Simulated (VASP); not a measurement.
Crystal: Nb.

```
CELL_PARAMETERS angstrom
-1.65020 1.65020 1.65020
1.65020 -1.65020 1.65020
1.65020 1.65020 -1.65020
ATOMIC_POSITIONS crystal
Nb 0.00000 0.00000 0.00000
```

- Program: VASP 6.6.1
- Task: relaxation of cell and atoms
- Functional: LDA
- Potentials or basis: VASP PAW LDA potentials, release 64 (Nb_sv)
- Cutoff: 500 eV
- k mesh: 13 × 13 × 13
- Occupations: fermi-dirac, width 0.1 eV
- Spin: no spin polarisation

At the start: pressure -8.8 GPa; volume 17.98 Å³/atom.

Question: How do energy, volume and symmetry change on relaxing?

Answer: Over 4 steps the energy falls by 25.2 meV/atom and the volume is 17.09 Å³/atom (-4.9 %); space group Im-3m (No. 229, to 0.1 Å) before and after.

Step by step:
| step | energy change (eV) | largest force (eV/Å) | pressure (GPa) | volume (Å³) |
| --- | --- | --- | --- | --- |
| 1 | 0.0000 | 0.0000 | -8.81 | 17.98 |
| 2 | 0.0757 | 0.0000 | 22.28 | 15.52 |
| 3 | -0.0252 | 0.0000 | -0.32 | 17.12 |
| 4 | -0.0252 | 0.0000 | -0.02 | 17.09 |

Final structure:
```cif
data_structure
_symmetry_space_group_name_H-M 'P 1'
_symmetry_Int_Tables_number 1
_cell_length_a 2.8107
_cell_length_b 2.8107
_cell_length_c 2.8107
_cell_angle_alpha 109.471
_cell_angle_beta 109.471
_cell_angle_gamma 109.471
_cell_volume 17.09
loop_
_atom_site_label
_atom_site_type_symbol
_atom_site_fract_x
_atom_site_fract_y
_atom_site_fract_z
_atom_site_occupancy
Nb1 Nb 0.00000 0.00000 0.00000 1
```

Cost: the LDA cell relaxation behind this took 30 s on one MPI rank of Intel Xeon (Emerald Rapids). Launch command: `mpirun -np 1 vasp_std > vasp.out`. The host was shared with other jobs, which can slow a run.
